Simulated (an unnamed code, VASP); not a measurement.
Tl3ICl2: VASP beside the unnamed code

```xyz
6
Lattice="4.7514 0.0000 0.0000 -2.3757 4.1148 0.0000 0.0000 0.0000 11.6623" Properties=species:S:1:pos:R:3 pbc="T T T"
Tl    0.0000    2.7432    3.6127
Tl    2.3757    1.3716    8.0496
Tl    0.0000    0.0000    0.0000
I     0.0000    0.0000    5.8312
Cl    0.0000    2.7432    9.8475
Cl    2.3757    1.3716    1.8149
```

Alike in both runs: functional PBE; k mesh 6 × 6 × 4; no spin polarisation.

The unnamed code relaxed the structure, and its values are those at the end. VASP's run is a single point on that final structure, the one shown.

|  | VASP | unnamed code |
| --- | --- | --- |
| version | VASP 6.6.1 | unnamed code |
| potentials or method | VASP PAW PBE potentials, release 64 (Tl_d, I, Cl) | scalar-relativistic, plane waves, PAW |
| plane-wave cutoff (eV) | 520 | 420 |
| occupations | gaussian, width 0.01 eV | fixed |
| valence electrons in the cell | 60 | 70 |

VASP gave:

```
gap on the k mesh at the Fermi level (eV) : 2.28
least direct gap on the mesh (eV)         : 2.35
pressure (GPa)                            : -0.1
```

Q: Which values does the unnamed code return?

A: gap on the k mesh at the Fermi level (eV): 2.28; least direct gap on the mesh (eV): 2.34; pressure (GPa): 0.0.

VASP's potentials hold 60 valence electrons a cell and the unnamed code's 70, so a difference there can come from the potentials and not from the codes.

Spin-orbit coupling is off throughout.

Time and hardware:

|  | VASP | unnamed code |
| --- | --- | --- |
| wall time | not given | 33 s |
| run on | 1 core | 3 threads |
| processor | virtual AMD Turin | Intel Xeon at 2.5 GHz (Skylake/Cascade Lake) |
| launch command | `mpirun -np 1 vasp_std > vasp.out` | `dft run input.yaml --threads 3 --pin off --max-ram 7680MiB --backend cpu --events-out ev --progress --plain --runs-dir out` |

Each time is that of a single run on a host shared with other jobs, which can slow it. The unnamed code's time covers its whole relaxation, of 3 steps. The unnamed code was a development build.
